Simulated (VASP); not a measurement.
Write the native input for VASP 6.6.1 that does the following.

```
Task                   : single point
Functional             : PBE
Potentials or basis    : VASP PAW PBE potentials, release 64 (Tm_3, I), 4f in core
Cutoff                 : 500 eV
k mesh                 : 4 × 4 × 2
Occupations            : gaussian, width 0.1 eV
Spin                   : no spin polarisation
Dipole correction      : no
Mended                 : yes
Further INCAR settings : ALGO = Normal; EDIFF = 1e-06; NBANDS = 28
```

The structure of Tm2I3 lies in POSCAR:

```
Tm2I3
1.0
    4.7453475000      0.0000000000      0.0000000000
    0.0000000000      4.7453475000      0.0000000000
    0.0000000000      0.0000000000      8.7886570800
Tm I
2 3
Direct
    0.0000000000      0.0000000000      0.0000000000
    0.5000000000      0.5000000000      0.0000000000
    0.5000000000      0.5000000000      0.7681625800
    0.5000000000      0.5000000000      0.2318374200
    0.5000000000      0.5000000000      0.5000000000
```

The cell was built from a structure type or drawn by symmetry, and may not be a known phase.

One way to write it, as run:

INCAR

```
SYSTEM = Tm2I3
PREC = Accurate
ENCUT = 500
EDIFF = 1E-6
ISMEAR = 0
SIGMA = 0.1
LREAL = .False.
LASPH = .True.
NELM = 200
ALGO = Normal
ISIF = 2
LWAVE = .False.
LCHARG = .True.
GGA = PE
LELF = .True.
LVHAR = .True.
NBANDS = 28
GGA_COMPAT = .False.
LMAXMIX = 6
```

KPOINTS

```
regular mesh
0
Gamma
  4 4 2
  0 0 0
```

Potentials or basis: VASP PAW PBE potentials, release 64 (Tm_3, I), 4f in core.

Launch:

```bash
$ cat potpaw_PBE.64/Tm_3/POTCAR potpaw_PBE.64/I/POTCAR > POTCAR
$ mpirun -np 1 vasp_std > vasp.out
```

It gave:

```json
{"Pressure": "38.2 GPa", "Largest force": "12.167 eV/Å", "Band gap on the k mesh": "zero (an odd number of electrons rules out a gap without spin polarisation)"}
```

Caveat: the cell stands under pressure; spin-orbit coupling is left out, which moves the levels of the heavy elements; the 4f electrons are frozen in the core, so they carry no moment and show no levels; an odd number of electrons without spin polarisation forces a metal; a magnetic or distorted state may lie lower; the run has no spin polarisation.

It took 51 s on 1 thread of Intel(R) Xeon(R) 6975P-C (Granite Rapids), on a shared host, peak memory 0.29 GiB.
